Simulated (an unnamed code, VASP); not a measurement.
**One calculation of SiC3, two programs**

```
C Si
1.0
     1.41543    0.81720    4.67007
    -1.41543    0.81720    4.67007
     0.00000   -1.63440    4.67007
C Si
3 1
Direct
  0.00824 0.00824 0.00824
  0.48896 0.48896 0.48896
  0.37917 0.37917 0.37917
  0.87363 0.87363 0.87363
```

Alike in both runs: task single point; functional PBE0; k mesh 8 × 8 × 8; no spin polarisation.

|  | VASP | unnamed code |
| --- | --- | --- |
| version | VASP 6.6.1 | unnamed code |
| potentials or method | VASP PAW PBE potentials, release 64 (C, Si) | plane waves, PAW |
| plane-wave cutoff (eV) | 520 | 420 |
| occupations | gaussian, width 0.01 eV | fixed |
| valence electrons in the cell | 16 | 16 |

The unnamed code gave:

- gap on the k mesh at the Fermi level (eV): 3.25
- pressure (GPa): -3.5
- traceless stress, the component that is largest in VASP (GPa): 0.57
- rms of the force components (eV/Å): 0.110

Task: Which values does VASP return?

Result: gap on the k mesh at the Fermi level (eV): 3.26; pressure (GPa): -3.7; traceless stress, the component that is largest in VASP (GPa): 0.51; rms of the force components (eV/Å): 0.097.

Atom by atom the forces differ by 0.025 eV/Å (rms over components). The unnamed code's warnings: stress exchange threshold loose, stress scf threshold loose.

Time and hardware:

- unnamed code: 153 s of wall time on 2 threads of an Arm Neoverse V1, started by `dft run input.yaml --threads 2 --pin off --max-ram 2211MiB --backend cpu --events-out ev --progress --plain --runs-dir out`.

Each run was timed once on a shared host, so it is rough. A time includes anything else that the run computed. The unnamed code was a development build.
